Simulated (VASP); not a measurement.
# Sr (P6_3/mmc) in VASP: vibrations by perturbation theory with PBEsol

Aim: the vibrations by perturbation theory of Sr with PBEsol.

Program: VASP 6.6.1. These are calculated values, not measurements. Logs are shortened: lines on timing, memory, paths and dates and some standing lists are left out, and cuts for length are marked.

## 1. The cell of the first run

It takes space group P6_3/mmc (No. 194, hexagonal). Conventional cell: a = 4.218 Å, b = 4.218 Å, c = 6.935 Å, α = 90.00°, β = 90.00°, γ = 120.00°. Within 5.5 Å of Sr (site symmetry -6m2) lie 12 Sr at 4.22 to 4.24 Å.

This isn't the form of Sr at room conditions, which is fcc.

## 2. Vibrations by perturbation theory, PBEsol (53.43 Å³/atom)

Input file INCAR:

```
SYSTEM = Sr
ALGO = Normal
EDIFF = 1E-8
ENCUT = 520
GGA = PS
IBRION = 8
ISIF = 2
ISMEAR = -1
LASPH = .True.
LCHARG = .False.
LREAL = .False.
LWAVE = .False.
NELM = 60
NSW = 1
PREC = Accurate
SIGMA = 0.08
```

Input file KPOINTS:

```
k-points
0
Gamma
  10 10 6
  0 0 0
```

Input file POSCAR:

```
Sr
1.0
    4.2181709060      0.0000000000      0.0000000000
   -2.1090854530      3.6530431621      0.0000000000
    0.0000000000      0.0000000000      6.9348460751
Sr
2
Direct
    0.3333333333      0.6666666667      0.2500000000
    0.6666666667      0.3333333333      0.7500000000
```

Potentials or basis: VASP PAW PBE potentials, release 64 (Sr_sv).

Launch:

```bash
$ cat potpaw_PBE.64/Sr_sv/POTCAR > POTCAR
$ mpirun -np 1 vasp_std > vasp.out
```

OUTCAR:

```text
SYSTEM = Sr
   EDIFF = 1E-8
   ENCUT = 520
   GGA = PS
   IBRION = 8
   ISIF = 2
   ISMEAR = -1
   LASPH = .True.
   LREAL = .False.
   NELM = 60
   NSW = 1
   PREC = Accurate

 ion  position               nearest neighbor table
   1  0.333  0.667  0.250-   2 4.24   2 4.24   2 4.24   2 4.24   2 4.24   2 4.24
   2  0.667  0.333  0.750-   1 4.24   1 4.24   1 4.24   1 4.24   1 4.24   1 4.24

  LATTYP: Found a hexagonal cell.
 ALAT       =     4.2181709060
 C/A-ratio  =     1.6440410381

  Lattice vectors:

 A1 = (   4.2181709060,   0.0000000000,   0.0000000000)
 A2 = (  -2.1090854530,   3.6530431621,   0.0000000000)
 A3 = (   0.0000000000,   0.0000000000,   6.9348460751)

Analysis of symmetry for initial positions (statically):
=====================================================================
 Subroutine PRICEL returns:
 Original cell was already a primitive cell.

 Routine SETGRP: Setting up the symmetry group for a
 hexagonal supercell.

 Subroutine GETGRP returns: Found 24 space group operations
 (whereof 12 operations were pure point group operations)
 out of a pool of 24 trial point group operations.

The static configuration has the point symmetry D_3d.
 The point group associated with its full space group is D_6h.

Analysis of symmetry for dynamics (positions and initial velocities):
=====================================================================
 Subroutine PRICEL returns:
 Original cell was already a primitive cell.

 Routine SETGRP: Setting up the symmetry group for a
 hexagonal supercell.

 Subroutine GETGRP returns: Found 24 space group operations
 (whereof 12 operations were pure point group operations)
 out of a pool of 24 trial point group operations.

The dynamic configuration has the point symmetry D_3d.
 The point group associated with its full space group is D_6h.

 Subroutine INISYM returns: Found 24 space group operations
 (whereof 12 operations are pure point group operations),
 and found     1 'primitive' translations

----------------------------------------------------------------------------------------

                                     Primitive cell

  volume of cell :     106.8602

  direct lattice vectors                    reciprocal lattice vectors
     4.218170906  0.000000000  0.000000000     0.237069579  0.136872185  0.000000000
    -2.109085453  3.653043162  0.000000000     0.000000000  0.273744370  0.000000000
     0.000000000  0.000000000  6.934846075     0.000000000  0.000000000  0.144199307

  length of vectors
     4.218170906  4.218170906  6.934846075     0.273744370  0.273744370  0.144199307

  position of ions in fractional coordinates (direct lattice)
     0.333333333  0.666666667  0.250000000
     0.666666667  0.333333333  0.750000000

  ion indices of the primitive-cell ions
   primitive index   ion index
                 1           1
                 2           2

----------------------------------------------------------------------------------------

 KPOINTS: k-points

Automatic generation of k-mesh.
 Grid dimensions read from file:
 generate k-points for:   10   10    6

 Generating k-lattice:

  Cartesian coordinates                     Fractional coordinates (reciprocal lattice)
     0.023706958  0.013687219  0.000000000     0.100000000 -0.000000000  0.000000000
     0.000000000  0.027374437  0.000000000     0.000000000  0.100000000  0.000000000
     0.000000000  0.000000000  0.024033218     0.000000000  0.000000000  0.166666667

[... 95 lines left out ...]

 number of electron      20.0000000 magnetization

 Free energy of the ion-electron system (eV)
  ---------------------------------------------------
  ext. energy  EPLUGINS =         0.00000000
  ---------------------------------------------------
  free energy    TOTEN  =        -3.69670757 eV

  energy without entropy =       -3.63857455  energy(sigma->0) =       -3.66764106

 E-fermi :   1.5975     XC(G=0):  -7.5212

 val. band max:        1.5363368892   @ k =   0.3000   0.2000   0.1667
 cond. band min:       1.5978621621   @ k =   0.3000   0.3000   0.0000
 fundamental gap:      0.0615252729
 Fermi energy:         1.5975305347

 k-point     1 :       0.0000    0.0000    0.0000
  band No.  band energies     occupation
      1     -34.8795      2.00000
      2     -34.8638      2.00000
      3     -16.9905      2.00000
      4     -16.8060      2.00000
      5     -16.8060      2.00000
      6     -16.7771      2.00000
      7     -16.7771      2.00000
      8     -16.7739      2.00000
      9      -2.1115      2.00000
     10       0.4136      2.00000
     11       1.6789      0.53096
     12       3.8903      0.00000
     13       3.9262      0.00000
     14       3.9262      0.00000
[... 377 lines left out ...]
      1     -34.8628      2.00000
      2     -34.8583      2.00000
      3     -16.9767      2.00000
      4     -16.9473      2.00000
      5     -16.8830      2.00000
      6     -16.8588      2.00000
      7     -16.8271      2.00000
      8     -16.8154      2.00000
      9       0.4119      2.00000
     10       1.2369      1.97820
     11       1.7294      0.32261
     12       1.8955      0.04713
     13       2.8580      0.00000
     14       3.3852      0.00000

 [... further k-points ...]

------------------------ aborting loop because EDIFF is reached ----------------------------------------

  FORCE on cell =-STRESS in cart. coord.  units (eV):
  Direction    XX          YY          ZZ          XY          YZ          ZX
  --------------------------------------------------------------------------------------
  -------------------------------------------------------------------------------------
  Total       -0.1500351     -0.1500351     -0.1494411     -0.0000000      0.0000000      0.0000000
  in kB       -2.2495083     -2.2495083     -2.2406020     -0.0000000      0.0000000      0.0000000
  external PRESSURE =      -2.2465395 kB  Pullay stress =       0.0000000 kB

 VOLUME and BASIS-vectors are now :
 -----------------------------------------------------------------------------
  energy-cutoff  :      520.00
  volume of cell :      106.86
      direct lattice vectors                 reciprocal lattice vectors
     4.218170906  0.000000000  0.000000000     0.237069579  0.136872185  0.000000000
    -2.109085453  3.653043162  0.000000000     0.000000000  0.273744370  0.000000000
     0.000000000  0.000000000  6.934846075     0.000000000  0.000000000  0.144199307

 POSITION                                       TOTAL-FORCE (eV/Angst)
 -----------------------------------------------------------------------------------
     -0.00000      2.43536      1.73371        -0.000000     -0.000000      0.000000
      2.10909      1.21768      5.20113         0.000000      0.000000      0.000000
 -----------------------------------------------------------------------------------
    total drift:                                0.000000     -0.000000      0.000000

  FREE ENERGIE OF THE ION-ELECTRON SYSTEM (eV)
  ---------------------------------------------------
  free  energy   TOTEN  =        -3.6967075734 eV

  energy  without entropy=       -3.6385745500  energy(sigma->0) =       -3.66764106

[... ionic steps 2 to 3 ...]

--------------------------------------- Ionic step        4  -------------------------------------------

------------------------ aborting loop because EDIFF is reached ----------------------------------------

[... ionic steps 5 to 5 ...]

--------------------------------------- Ionic step        6  -------------------------------------------

 Free energy of the ion-electron system (eV)
  ---------------------------------------------------
  ---------------------------------------------------
  free energy    TOTEN  =        -0.32526446 eV

  energy without entropy =       -0.32526447

------------------------ aborting loop because EDIFF is reached ----------------------------------------

 INTERNAL STRAIN TENSOR  FOR ION    1  DIRECTION 3   (eV/Angst):
 -----------------------------------------------------------------------------
     0.00103  0.00000  0.00000
     0.00000  0.00103  0.00000
     0.00000  0.00000 -0.00614

 INTERNAL STRAIN TENSOR FOR ION    2 for displacements in x,y,z  (eV/Angst):
          X           Y           Z          XY          YZ          ZX
  --------------------------------------------------------------------------------
  x     0.00000     0.00000     0.00000     0.86708     0.00000     0.00000
  y     0.86708    -0.86708     0.00000     0.00000     0.00000     0.00000
  z     0.00000     0.00000    -0.00000     0.00000     0.00000     0.00000

 SECOND DERIVATIVES (NOT SYMMETRIZED)
 ------------------------------------
               1X          1Y          1Z          2X          2Y          2Z
  1X    -0.294592    0.000000    0.000000    0.294592    0.000000    0.000000
  1Y     0.000000   -0.294592    0.000000    0.000000    0.294592    0.000000
  1Z    -0.000000    0.000000   -1.445099    0.000000    0.000000    1.445099
  2X     0.294592    0.000000    0.000000   -0.294592    0.000000    0.000000
  2Y     0.000000    0.294592    0.000000    0.000000   -0.294592    0.000000
  2Z     0.000000    0.000000    1.445099   -0.000000    0.000000   -1.445099

 Eigenvectors and eigenvalues of the dynamical matrix
 ----------------------------------------------------

   1 f  =    2.839310 THz    17.839912 2PiTHz   94.709194 cm-1    11.742438 meV
             X         Y         Z           dx          dy          dz
     -0.000000  2.435362  1.733712    -0.000000   -0.000000    0.707107
      2.109085  1.217681  5.201135     0.000000    0.000000   -0.707107
[... 16 lines left out ...]
   5 f  =    0.000000 THz     0.000000 2PiTHz    0.000000 cm-1     0.000000 meV
             X         Y         Z           dx          dy          dz
     -0.000000  2.435362  1.733712     0.545681   -0.414750    0.173822
      2.109085  1.217681  5.201135     0.545681   -0.414750    0.173822

   6 f/i=    0.000000 THz     0.000000 2PiTHz    0.000000 cm-1     0.000000 meV
             X         Y         Z           dx          dy          dz
     -0.000000  2.435362  1.733712     0.446972    0.530287   -0.137883
      2.109085  1.217681  5.201135     0.446972    0.530287   -0.137883

--------------------------------------------------------------------------------------------------------

 ELASTIC MODULI CONTR FROM IONIC RELAXATION (kBar)
 Direction    XX          YY          ZZ          XY          YZ          ZX
 --------------------------------------------------------------------------------
 XX         -38.2641     38.2641     -0.0000     -0.0000      0.0000      0.0000
 YY          38.2641    -38.2641      0.0000      0.0000      0.0000      0.0000
 ZZ          -0.0000      0.0000     -0.0000     -0.0000      0.0000      0.0000
 XY          -0.0000      0.0000     -0.0000    -38.2641      0.0000      0.0000
 YZ           0.0000      0.0000      0.0000      0.0000      0.0000      0.0000
 ZX           0.0000      0.0000      0.0000      0.0000      0.0000      0.0000
 --------------------------------------------------------------------------------
```

Run time: 21 min. Hardware: 1 thread of AMD EPYC (Zen 3), shared host; peak memory 0.69 GiB.

What came out:

| Property | Result |
| --- | --- |
| Highest phonon frequency at Γ | 95 cm⁻¹ |

Phonon frequencies in cm⁻¹ (negative: imaginary):
| q point | frequencies |
| --- | --- |
| (0.000, 0.000, 0.000) | 0 0 0 43 43 95 |

Caveat: the PAW data sets were made with another functional, which shifts forces and pressure a little.
